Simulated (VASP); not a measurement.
Write the native input for VASP 6.6.1 that does the following.

* Task: relaxation of cell and atoms
* Functional: PBE
* Potentials or basis: VASP PAW PBE potentials, release 64 (Al, Co)
* Cutoff: 600 eV
* k mesh: 20 × 20 × 20
* Occupations: gaussian, width 0.1 eV
* Spin: no spin polarisation
* Dipole correction: no
* Further INCAR settings: ALGO = Normal; EDIFF = 1e-06; IBRION = 2; EDIFFG = -0.01; NSW = 100; ISIF = 3

The structure of AlCo lies in POSCAR:

```
AlCo
1.0
    0.0000000000      2.3940203037      2.3940203037
    2.3940203037      0.0000000000      2.3940203037
    2.3940203037      2.3940203037      0.0000000000
Al Co
1 1
Direct
    0.0000000000      0.0000000000      0.0000000000
    0.5000000000      0.5000000000      0.5000000000
```

These files were run (other wordings do the same):

INCAR

```
SYSTEM = AlCo
PREC = Accurate
ENCUT = 600
EDIFF = 1E-6
ISMEAR = 0
SIGMA = 0.1
LREAL = .FALSE.
LASPH = .TRUE.
NELM = 100
ALGO = Normal
ISIF = 3
LWAVE = .FALSE.
LCHARG = .FALSE.
GGA = PE
IBRION = 2
NSW = 100
EDIFFG = -0.01
```

KPOINTS

```
regular mesh
0
G
  20 20 20
  0 0 0
```

Potentials or basis: VASP PAW PBE potentials, release 64 (Al, Co).

The run is started by

```bash
$ cat potpaw_PBE.64/Al/POTCAR potpaw_PBE.64/Co/POTCAR > POTCAR
$ mpirun -np 1 vasp_std > vasp.out
```

Results of the run:

The pressure after relaxing is -0.1 GPa and the band gap on the k mesh is zero (bands 6 and 7 overlap by 0.20 eV).

Caveat: the relaxation stopped at its first step, so nothing moved; the run has no spin polarisation.

Run time: 34 s on 1 thread of Intel(R) Xeon(R) 6975P-C (Granite Rapids), with other jobs on the host, peak memory 0.24 GiB.
